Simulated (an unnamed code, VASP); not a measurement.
**Two plane-wave programs on Al2Cu**

The input INCAR:

```
SYSTEM = Al2Cu
ALGO     = Fast           ! electronic algorithm
EDIFF    = 1E-7           ! SCF threshold, eV
ENCUT    = 520            ! plane-wave cutoff, eV
GGA      = PS             ! functional
ISIF     = 2              ! what is computed and relaxed
ISMEAR   = 0              ! smearing method
LASPH    = .TRUE.         ! aspherical terms in the spheres
LCHARG   = .FALSE.        ! write CHGCAR
LREAL    = .FALSE.        ! projectors in reciprocal space
LWAVE    = .FALSE.        ! write WAVECAR
NBANDS   = 26             ! bands
NELM     = 60             ! most SCF steps
PREC     = Accurate       ! precision mode
SIGMA    = 0.15           ! smearing width, eV
```

Contents of KPOINTS:

```
k-points
0
G
  12 12 12
  0 0 0
```

The input POSCAR:

```
Al2Cu
1.0
   -2.9965506923      2.9965506923      2.4139243086
    2.9965506923     -2.9965506923      2.4139243086
    2.9965506923      2.9965506923     -2.4139243086
Al Cu
4 2
Direct
    0.1614613108      0.6614613108      0.8186399160
    0.6614613108      0.8428213948      0.5000000000
    0.8385386892      0.3385386892      0.1813600840
    0.3385386892      0.1571786052      0.5000000000
    0.7500000000      0.7449942445     -0.0050057555
    0.2500000000      0.2550057555      0.0050057555
```

Input for the unnamed code:

```yaml
crystal:
  lattice:
    - [-2.9965506923, 2.9965506923, 2.4139243086]
    - [2.9965506923, -2.9965506923, 2.4139243086]
    - [2.9965506923, 2.9965506923, -2.4139243086]
  atoms:
    - { symbol: Al, position: [0.1614613108, 0.6614613108, 0.818639916] }
    - { symbol: Al, position: [0.6614613108, 0.8428213948, 0.5] }
    - { symbol: Al, position: [0.8385386892, 0.3385386892, 0.181360084] }
    - { symbol: Al, position: [0.3385386892, 0.1571786052, 0.5] }
    - { symbol: Cu, position: [0.75, 0.7449942445, -0.0050057555] }
    - { symbol: Cu, position: [0.25, 0.2550057555, 0.0050057555] }
basis:
  ecutwfc: 420
kpoints:
  mp_grid: { grid: [12, 12, 12] }
hamiltonian:
  xc: pbesol
scf:
  occupations: { method: gaussian, width: 0.15 }
output:
  forces: true
  stress: true
  eigenvalues: true
```

Change from the starting cell: mode 4 (145.8 1/cm) frozen in, largest displacement +0.030 Å.

Alike in both runs: task single point; functional PBEsol; k mesh 12 × 12 × 12; occupations gaussian, width 0.15 eV; no spin polarisation.

|  | VASP | unnamed code |
| --- | --- | --- |
| version | VASP 6.6.1 | unnamed code |
| potentials or method | VASP PAW PBE potentials, release 64 (Al, Cu) | scalar-relativistic, plane waves, PAW |
| plane-wave cutoff (eV) | 520 | 420 |
| valence electrons in the cell | 34 | 50 |

VASP gave:

| Item | Value |
| --- | --- |
| gap on the k mesh at the Fermi level (eV) | none |
| pressure (GPa) | 0.3 |
| traceless stress, the component that is largest in VASP (GPa) | -0.31 |
| rms of the force components (eV/Å) | 0.051 |

Task: What did the unnamed code give for the same quantities?

Result: gap on the k mesh at the Fermi level (eV): none; pressure (GPa): 0.1; traceless stress, the component that is largest in VASP (GPa): -0.34; rms of the force components (eV/Å): 0.051.

VASP's potentials were made for PBE, not for PBEsol. Atom by atom the forces differ by 0.001 eV/Å (rms over components). A gap of «none» marks a metal or a gap that the smearing closes. VASP's potentials hold 34 valence electrons a cell and the unnamed code's 50, so a difference there can come from the potentials and not from the codes.

Cost of the runs:

|  | unnamed code | VASP |
| --- | --- | --- |
| wall time | 43 s | not given |
| run on | 2 threads | 1 core |
| processor | Arm Neoverse V1 | Intel Xeon 8259CL |
| launch command | `dft run input.yaml --threads 2 --pin off --max-ram 5120MiB --backend cpu --events-out ev --progress --plain --runs-dir out` | `mpirun -np 1 vasp_std > vasp.out` |

Each run was timed once on a shared host, so it is rough. A time includes anything else that the run computed. The unnamed code was a development build. These times show the scale of the cost.
